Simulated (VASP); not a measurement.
# PtBr (P6_3mc) in VASP: further runs, part 3 of 3

VASP 6.6.1.

**4. Relaxation of cell and atoms, PBE**

Contents of INCAR:

```
  PREC = Accurate
  ENCUT = 600
  EDIFF = 1E-7
  ISMEAR = 0
  SIGMA = 0.1
  LREAL = F
  LASPH = T
  NELM = 100
  ALGO = Normal
  ISIF = 3
  LWAVE = F
  LCHARG = F
  GGA = PE
  IBRION = 2
  NSW = 100
  EDIFFG = -0.01
```

Contents of KPOINTS:

```
regular mesh
0
Gamma
  12 12 8
```

Contents of POSCAR:

```
PtBr
1.0
    4.1438261752      0.0000000000      0.0000000000
   -2.0719130875      3.5886587366      0.0000000000
    0.0000000000      0.0000000000      6.6361947187
Pt Br
2 2
Direct
    0.3333333333      0.6666666667      0.0000000000
    0.6666666667      0.3333333333      0.5000000000
    0.3333333333      0.6666666667      0.3821000000
    0.6666666667      0.3333333333      0.8821000000
```

Potentials or basis: VASP PAW PBE potentials, release 64 (Pt, Br).

Command:

```console
cat potpaw_PBE.64/Pt/POTCAR potpaw_PBE.64/Br/POTCAR > POTCAR
mpirun -np 1 vasp_std > vasp.out
```

OUTCAR:

```text
PREC = Accurate
   ENCUT = 600
   EDIFF = 1E-7
   ISMEAR = 0
   LREAL = F
   LASPH = T
   NELM = 100
   ISIF = 3
   GGA = PE
   IBRION = 2
   NSW = 100
   EDIFFG = -0.01

 ion  position               nearest neighbor table
   1  0.333  0.667  0.000-   4 2.52   4 2.52   4 2.52   3 2.54
   2  0.667  0.333  0.500-   3 2.52   3 2.52   3 2.52   4 2.54
   3  0.333  0.667  0.382-   2 2.52   2 2.52   2 2.52   1 2.54
   4  0.667  0.333  0.882-   1 2.52   1 2.52   1 2.52   2 2.54

  LATTYP: Found a hexagonal cell.
 ALAT       =     4.1438261752
 C/A-ratio  =     1.6014655147

  Lattice vectors:

 A1 = (   4.1438261752,   0.0000000000,   0.0000000000)
 A2 = (  -2.0719130875,   3.5886587366,   0.0000000000)
 A3 = (   0.0000000000,   0.0000000000,   6.6361947187)

Analysis of symmetry for initial positions (statically):
=====================================================================
 Subroutine PRICEL returns:
 Original cell was already a primitive cell.

 Routine SETGRP: Setting up the symmetry group for a
 hexagonal supercell.

 Subroutine GETGRP returns: Found 12 space group operations
 (whereof  6 operations were pure point group operations)
 out of a pool of 24 trial point group operations.

The static configuration has the point symmetry C_3v.
 The point group associated with its full space group is C_6v.

Analysis of symmetry for dynamics (positions and initial velocities):
=====================================================================
 Subroutine PRICEL returns:
 Original cell was already a primitive cell.

 Routine SETGRP: Setting up the symmetry group for a
 hexagonal supercell.

 Subroutine GETGRP returns: Found 12 space group operations
 (whereof  6 operations were pure point group operations)
 out of a pool of 24 trial point group operations.

The dynamic configuration has the point symmetry C_3v.
 The point group associated with its full space group is C_6v.

 Subroutine INISYM returns: Found 12 space group operations
 (whereof  6 operations are pure point group operations),
 and found     1 'primitive' translations

----------------------------------------------------------------------------------------

                                     Primitive cell

  volume of cell :      98.6854

  direct lattice vectors                    reciprocal lattice vectors
     4.143826175  0.000000000  0.000000000     0.241322864  0.139327820  0.000000000
    -2.071913088  3.588658737  0.000000000     0.000000000  0.278655641  0.000000000
     0.000000000  0.000000000  6.636194719     0.000000000  0.000000000  0.150688767

  length of vectors
     4.143826175  4.143826175  6.636194719     0.278655641  0.278655641  0.150688767

  position of ions in fractional coordinates (direct lattice)
     0.333333333  0.666666667  0.000000000
     0.666666667  0.333333333  0.500000000
     0.333333333  0.666666667  0.382100000
     0.666666667  0.333333333  0.882100000

  ion indices of the primitive-cell ions
[... 66 lines left out ...]
   NGXF,Y,Z  is equivalent  to a cutoff of  28.89, 28.89, 27.06 a.u.
 SYSTEM =  unknown system
   PREC   = accura    normal or accurate (medium, high low for compatibility)
   ISTART =      0    job   : 0-new  1-cont  2-samecut
   ICHARG =      2    charge: 1-file 2-atom 10-const
   ISPIN  =      1    spin polarized calculation?
   LNONCOLLINEAR =      F non collinear calculations
   LSORBIT =      F    spin-orbit coupling
   LASPH  =      T    aspherical Exc in radial PAW
   ENCUT  =  600.0 eV  44.10 Ry    6.64 a.u.   8.28  8.28 13.25*2*pi/ulx,y,z
   NELM   =    100;   NELMIN=  2; NELMDL= -5     # of ELM steps
   EDIFF  = 0.1E-06   stopping-criterion for ELM
   LREAL  =      F    real-space projection
   EDIFFG = -.1E-01   stopping-criterion for IOM
   NSW    =    100    number of steps for IOM
   IBRION =      2    ionic relax: 0-MD 1-quasi-New 2-CG
   NFREE  =      1    steps in history (QN), initial steepest desc. (CG)
   ISIF   =      3    stress and relaxation
   ISYM   =      2    0-nonsym 1-usesym 2-fastsym
   POTIM  = 0.5000    time-step for ionic-motion
   TEBEG  =    0.0;   TEEND  =   0.0 temperature during run
   PSTRESS=    0.0 pullay stress
   NELECT =      34.0000    total number of electrons
   NUPDOWN=      -1.0000    fix difference up-down
   EMIN   =  10.00;   EMAX   =-10.00  energy-range for DOS
   EFERMI =   0.00;   METHOD = LEGACY
   ISMEAR =     0;   SIGMA  =   0.10  broadening in eV -4-tet -1-fermi 0-gaus
   EFERMI_NEDOS =   21; number of points for ismear=-14 and -15
   IALGO  =     38    algorithm
   IMIX   =      4    mixing-type and parameters
     AMIX     =   0.40;   BMIX     =  1.00
     AMIX_MAG =   1.60;   BMIX_MAG =  1.00
  volume/ion in A,a.u.               =      24.67       166.49
  Fermi-wavevector in a.u.,A,eV,Ry     =   1.147670  2.168781 17.920852  1.317145
  Thomas-Fermi vector in A             =   2.284348
   LORBIT       =      0    0 simple, 1 ext, 2 COOP (PROOUT), +10 PAW based schemes
   GGA     = PE    functional components
   LHFCALC =     F    Hartree Fock is set to
   AEXX    =    0.0000 exact exchange contribution
   IVDW    =     0    specifies the selected vdW correction
   LEPSILON=     F    determine dielectric tensor
   LRPA    =     F    only Hartree local field effects (RPA)
 conjugate gradient relaxation of ions
 non-spin polarized calculation
 Gauss-broadening in eV      SIGMA  =   0.10
  energy-cutoff  :      600.00
  volume of cell :       98.69
 maximum number of plane-waves:      3319
 NGX is ok and might be reduce to    36

--------------------------------------- Ionic step        1  -------------------------------------------

 number of electron      34.0000001 magnetization

 Free energy of the ion-electron system (eV)
  ---------------------------------------------------
  ext. energy  EPLUGINS =         0.00000000
  ---------------------------------------------------
  free energy    TOTEN  =       -12.84785680 eV

  energy without entropy =      -12.82372423  energy(sigma->0) =      -12.83579052

------------------------ aborting loop because EDIFF is reached ----------------------------------------

  FORCE on cell =-STRESS in cart. coord.  units (eV):
  Direction    XX          YY          ZZ          XY          YZ          ZX
  --------------------------------------------------------------------------------------
  -------------------------------------------------------------------------------------
  Total        1.6078796      1.6078796      2.4173515      0.0000000      0.0000000      0.0000000
  in kB       26.1042546     26.1042546     39.2461972      0.0000000      0.0000000      0.0000000
  external PRESSURE =      30.4849021 kB  Pullay stress =       0.0000000 kB
[... 95 lines left out ...]
  FREE ENERGIE OF THE ION-ELECTRON SYSTEM (eV)
  ---------------------------------------------------
  free  energy   TOTEN  =       -12.8936554914 eV

  energy  without entropy=      -12.8678725745  energy(sigma->0) =      -12.88076403

[... ionic steps 4 to 24 ...]

--------------------------------------- Ionic step       25  -------------------------------------------

 number of electron      33.9999999 magnetization

------------------------ aborting loop because EDIFF is reached ----------------------------------------
[... 71 lines left out ...]
--------------------------------------- Ionic step       27  -------------------------------------------

 number of electron      33.9999997 magnetization

 Free energy of the ion-electron system (eV)
  ---------------------------------------------------
  ext. energy  EPLUGINS =         0.00000000
  ---------------------------------------------------
  free energy    TOTEN  =       -13.01002531 eV

  energy without entropy =      -12.98776610  energy(sigma->0) =      -12.99889570

 E-fermi :   4.3851     XC(G=0):  -9.8020

 val. band max:        4.3806898402   @ k =   0.0833   0.0833   0.2500
 cond. band min:       4.3853878478   @ k =   0.3333   0.0000   0.2500
 fundamental gap:      0.0046980076
 Fermi energy:         4.3851370164

 k-point     1 :       0.0000    0.0000    0.0000
  band No.  band energies     occupation
      1     -12.6036      2.00000
      2     -12.2756      2.00000
      3      -2.6416      2.00000
      4      -1.7229      2.00000
      5      -0.6183      2.00000
      6      -0.6183      2.00000
[... 565 lines left out ...]
     20       8.3460      0.00000
     21       9.0015      0.00000

 [... further k-points ...]

------------------------ aborting loop because EDIFF is reached ----------------------------------------

  FORCE on cell =-STRESS in cart. coord.  units (eV):
  Direction    XX          YY          ZZ          XY          YZ          ZX
  --------------------------------------------------------------------------------------
  -------------------------------------------------------------------------------------
  Total       -0.0252534     -0.0252534     -0.0328839     -0.0000000      0.0000000      0.0000000
  in kB       -0.4117806     -0.4117806     -0.5362030     -0.0000000      0.0000000      0.0000000
  external PRESSURE =      -0.4532547 kB  Pullay stress =       0.0000000 kB
[... 19 lines left out ...]
  FREE ENERGIE OF THE ION-ELECTRON SYSTEM (eV)
  ---------------------------------------------------
  free  energy   TOTEN  =       -13.0100253090 eV

  energy  without entropy=      -12.9877661010  energy(sigma->0) =      -12.99889570

 reached required accuracy - stopping structural energy minimisation
```

CONTCAR:

```text
PtBr
   1.00000000000000
     3.8684182381896157   -0.0000000000076819    0.0000000000000000
    -1.9342091190081074    3.3501484667470103    0.0000000000000000
    -0.0000000000000000    0.0000000000000000    7.5817027411718536
  Pt              Br
     2     2
Direct
     0.3333333332999970    0.6666666667000030    0.0310515235903245
     0.6666666667000030    0.3333333332999970    0.5310515235903245
     0.3333333332999970    0.6666666667000030    0.3510484764096767
     0.6666666667000030    0.3333333332999970    0.8510484764096767

  0.00000000E+00  0.00000000E+00  0.00000000E+00
  0.00000000E+00  0.00000000E+00  0.00000000E+00
  0.00000000E+00  0.00000000E+00  0.00000000E+00
  0.00000000E+00  0.00000000E+00  0.00000000E+00
```

It took 38 min on 1 thread of Intel Xeon 6975P-C (Granite Rapids), shared host; peak memory 0.44 GiB.

Results:

| Property | Result |
| --- | --- |
| Free energy | -13.0100 eV |
| Relaxed volume | 24.56 Å³/atom |
| Relaxed cell | a = 3.868 Å, b = 3.868 Å, c = 7.582 Å, α = 90.00°, β = 90.00°, γ = 120.00° |
| Space group after relaxing (to 0.1 Å) | P6_3mc (No. 186) |
| Energy gained by relaxing | 40.5 meV/atom |
| Ionic steps | 27 |
| Pressure after relaxing | 0.0 GPa |
| Largest force after relaxing | 0.007 eV/Å |
| Band gap on the k mesh | zero (bands 17 and 18 overlap by 1.12 eV) |

Forces in eV/Å, atoms in the order of the input:
```
Pt   0.000  0.000  0.007
Pt   0.000  0.000  0.007
Br   0.000  0.000 -0.007
Br   0.000  0.000 -0.007
```

The path:
```tsv
step	energy change (eV)	largest force (eV/Å)	pressure (GPa)	volume (Å³)
1	0.0000	0.1243	3.05	98.69
2	-0.0380	0.1142	-1.31	105.54
3	-0.0458	0.1196	-0.16	103.43
4	-0.0520	0.1286	-0.14	103.39
5	-0.0662	0.1649	-0.11	103.23
6	-0.0762	0.2735	-0.13	102.80
7	-0.0800	0.2820	-0.16	102.73
8	-0.0922	0.2974	-0.24	102.51
9	-0.1176	0.2767	-0.41	102.06
10	-0.1537	0.0415	-0.57	101.10
11	-0.1539	0.1125	-0.52	100.76
12	-0.1548	0.0277	-0.55	100.94
13	-0.1572	0.0669	0.03	99.77
14	-0.1572	0.0702	0.08	99.67
15	-0.1594	0.0089	0.16	99.08
16	-0.1596	0.0466	0.20	98.80
17	-0.1602	0.0534	-0.05	99.02
18	-0.1603	0.0567	-0.18	99.14
19	-0.1607	0.0360	-0.19	99.10
20	-0.1612	0.0096	-0.21	99.03
21	-0.1615	0.0117	-0.05	98.73
22	-0.1616	0.0133	0.06	98.51
23	-0.1618	0.0110	0.03	98.42
24	-0.1619	0.0242	0.02	98.36
25	-0.1619	0.0226	-0.01	98.36
26	-0.1621	0.0173	-0.10	98.35
27	-0.1622	0.0065	-0.05	98.26
```

Final structure:
```cif
data_structure
_symmetry_space_group_name_H-M 'P 1'
_symmetry_Int_Tables_number 1
_cell_length_a 3.8684
_cell_length_b 3.8684
_cell_length_c 7.5817
_cell_angle_alpha 90.000
_cell_angle_beta 90.000
_cell_angle_gamma 120.000
_cell_volume 98.26
loop_
_atom_site_label
_atom_site_type_symbol
_atom_site_fract_x
_atom_site_fract_y
_atom_site_fract_z
_atom_site_occupancy
Pt1 Pt 0.33333 0.66667 0.03105 1
Pt2 Pt 0.66667 0.33333 0.53105 1
Br1 Br 0.33333 0.66667 0.35105 1
Br2 Br 0.66667 0.33333 0.85105 1
```

Caveat: spin-orbit coupling is left out, which moves the levels of the heavy elements.

**5. Summary**

```tsv
task	cell	k mesh	cutoff (eV)	gap on the mesh (eV)	pressure (GPa)	largest force (eV/Å)
single point	a = 4.144, b = 4.144, c = 6.636 Å, angles 90.0, 90.0, 120.0°, 4 atoms, atomic positions A	6 × 6 × 4	520	none	2.9	0.19
single point	a = 3.852, b = 3.852, c = 7.615 Å, angles 90.0, 90.0, 120.0°, 4 atoms, atomic positions B	12 × 12 × 8	520	none	0.0	0.02
relaxation of cell and atoms	relaxed from a = 4.144, b = 4.144, c = 6.636 Å, angles 90.0, 90.0, 120.0°, 4 atoms, atomic positions A	12 × 12 × 8	600	none	0.0	0.01
```

Alike in all rows: level PBE; potentials or basis VASP PAW PBE potentials, release 64 (Pt, Br); no spin polarisation; smearing gaussian 0.1 eV.

Caveats: spin-orbit coupling is left out, which moves the levels of the heavy elements.

Total energies depend on the potentials used, so only differences within one code and one set of settings carry meaning.

The gap in the log of VASP goes by the Fermi energy; the results here count the filled bands.